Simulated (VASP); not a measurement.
## TaMo2C3: single point with PBE

Crystal: TaMo2C3.

```xyz
6
Lattice="3.0026 0.0000 0.0000 0.0000 3.0026 0.0000 0.0000 0.0000 8.2784" Properties=species:S:1:pos:R:3 pbc="T T T"
Ta    1.5013    1.5013    2.9267
Mo    0.0000    0.0000    5.1652
Mo    1.5013    1.5013    8.1967
C     0.0000    0.0000    2.9049
C     0.0000    1.5013    6.6878
C     1.5013    0.0000    6.6878
```

The cell was generated, and may not be a known phase.

```yaml
Program: VASP 6.6.1
Task: single point
Functional: PBE
Potentials_or_basis: VASP PAW PBE potentials, release 64 (Ta_pv, Mo_sv, C)
Cutoff: 520 eV
k_mesh: 12 × 12 × 6
Occupations: gaussian, width 0.1 eV
Spin: no spin polarisation
```

```json
{
 "Pressure": "0.4 GPa",
 "Largest force": "0.021 eV/Å",
 "Band gap on the k mesh": "zero (an odd number of electrons rules out a gap without spin polarisation)"
}
```

Forces on the atoms (eV/Å):
```
Ta   0.000  0.000 -0.004
Mo   0.000  0.000 -0.008
Mo   0.000  0.000  0.021
C    0.000  0.000 -0.014
C    0.000  0.000  0.003
C    0.000  0.000  0.003
```

Stress tensor (GPa, compression positive):
```
0.47 0.00 0.00
0.00 0.47 0.00
0.00 0.00 0.25
```

Levels at points of the mesh, in eV from the Fermi level:
```csv
k point,band 23,band 24,band 25,band 26,band 27,band 28,band 29,band 30
"(0.00, 0.00, 0.00)",-0.47,-0.47,0.19,0.67,0.67,1.42,1.71,1.91
"(0.50, 0.00, 0.00)",-1.76,-0.48,0.25,0.29,0.50,0.76,2.85,3.11
"(0.50, 0.50, 0.00)",-1.10,-1.10,-0.44,0.46,1.91,1.91,2.47,2.58
"(0.00, 0.00, 0.50)",-0.48,-0.48,0.00,1.03,1.03,1.30,1.73,1.89
"(0.50, 0.00, 0.50)",-1.55,-1.46,0.15,0.46,0.52,1.05,2.85,3.24
"(0.50, 0.50, 0.50)",-1.39,-1.39,-1.30,1.47,2.33,2.33,2.47,2.58
```

It took 8.4 min on 1 thread of AMD EPYC 7R43 64-Core Processor (Zen 3), on a shared host, peak memory 0.33 GiB.

Caveat: spin-orbit coupling is left out, which moves the levels of the heavy elements; an odd number of electrons without spin polarisation forces a metal; a magnetic or distorted state may lie lower.
